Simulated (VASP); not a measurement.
Wanted: the native input for a VASP 6.6.1 run.

```yaml
Task: relaxation of cell and atoms
Functional: PBE
Potentials_or_basis: VASP PAW PBE potentials, release 64 (Mg, F, Br)
Cutoff: 700 eV
k_mesh: 12 × 12 × 1
Occupations: fermi-dirac, width 0.02 eV
Spin: no spin polarisation
Dipole_correction: yes
Further_INCAR_settings: ALGO = Normal; EDIFF = 1e-07; NELMDL = -8; IBRION = 2; EDIFFG = -0.005; NSW = 80; ISIF = 3
```

The structure of MgBrF lies in POSCAR:

```
MgBrF
1.0
    2.8545053400      0.0000000000      0.0000000000
   -1.4272526700      2.4720741397      0.0000000000
    0.0000000000      0.0000000000     18.0000000000
Mg F Br
1 1 1
Direct
    0.3333333333      0.6666666667      0.5000000000
    0.6666666667      0.3333333333      0.5774187800
    0.6666666667      0.3333333333      0.4225812200
```

The input as run:

INCAR

```
SYSTEM = MgBrF
PREC = Accurate
ENCUT = 700
EDIFF = 1E-7
ISMEAR = -1
SIGMA = 0.02
LREAL = .False.
LASPH = .True.
NELM = 120
ALGO = Normal
ISIF = 3
LWAVE = .False.
LCHARG = .False.
LDIPOL = .True.
IDIPOL = 3
DIPOL = 0.5 0.5 0.500
GGA = PE
IBRION = 2
NSW = 80
EDIFFG = -0.005
GGA_COMPAT = .False.
NELMIN = 4
NELMDL = -8
LATTICE_CONSTRAINTS = .TRUE. .TRUE. .FALSE.
```

KPOINTS

```
regular mesh
0
Gamma
  12 12 1
  0 0 0
```

Potentials or basis: VASP PAW PBE potentials, release 64 (Mg, F, Br).

Run with:

```bash
$ cat potpaw_PBE.64/Mg/POTCAR potpaw_PBE.64/F/POTCAR potpaw_PBE.64/Br/POTCAR > POTCAR
$ mpirun -np 1 vasp_std > vasp.out
```

Results of the run:

- Relaxed cell: a = 3.425 Å, b = 3.425 Å, c = 18.000 Å, α = 90.00°, β = 90.00°, γ = 120.00°
- Space group after relaxing (to 0.1 Å): P3m1 (No. 156)
- Energy gained by relaxing: 1423.8 meV/atom
- Ionic steps: 10
- Largest force after relaxing: 0.005 eV/Å
- Band gap on the k mesh: 1.95 eV

Caveat: the relaxation moved the vacuum too, so the length across it says nothing of the material.

It took 12 min on 1 thread of AMD EPYC 7R13 Processor (Zen 3) (shared host), peak memory 0.38 GiB.
